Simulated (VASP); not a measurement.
Here is a VASP 6.6.1 calculation.

Contents of INCAR:

```
  ALGO = Normal
  EDIFF = 1E-6
  ENCUT = 520
  GGA = PS
  ISIF = 2
  ISMEAR = 0
  IVDW = 12
  LASPH = True
  LCHARG = False
  LREAL = False
  LWAVE = False
  NBANDS = 20
  NELM = 60
  PREC = Accurate
  SIGMA = 0.05
```

Contents of KPOINTS:

```
k-points
0
Gamma
  12 12 12
```

POSCAR

```
WS2
1.0
    1.6579504035      0.9572181118      5.8551635000
   -1.6579504035      0.9572181118      5.8551635000
    0.0000000000     -1.9144362235      5.8551635000
W S
1 2
Direct
    0.0000000000      0.0000000000      0.0000000000
    0.7503000000      0.7503000000      0.7503000000
    0.5810000000      0.5810000000      0.5810000000
```

Potentials or basis: VASP PAW PBE potentials, release 64 (W_sv, S).

The run is started by

```sh
$ cat potpaw_PBE.64/W_sv/POTCAR potpaw_PBE.64/S/POTCAR > POTCAR
$ mpirun -np 1 vasp_std > vasp.out
```

Q: What does it give for the dispersion energy per atom?

A: -0.368 eV.

Q: What does it give for the pressure?

A: -9.7 GPa.

Q: Estimate the largest force.

A: 0.683 eV/Å.

Stress tensor (GPa, compression positive):
```
-15.22   0.00   0.00
  0.00 -15.22   0.00
  0.00   0.00   1.27
```

Caveat: the cell differs from its parent crystal (strain +0.050 along x and y, -0.050 along z); the PAW data sets were made with another functional, which shifts forces and pressure a little; pairwise dispersion overbinds metals, which lowers pressure and volume.

Time and hardware: the PBEsol+D3(BJ) single point behind this (3 atoms in its input) needed 8.9 min of wall time on one MPI rank of Intel Xeon Platinum 8259CL (Skylake/Cascade Lake). The host was shared with other jobs, which can slow a run.
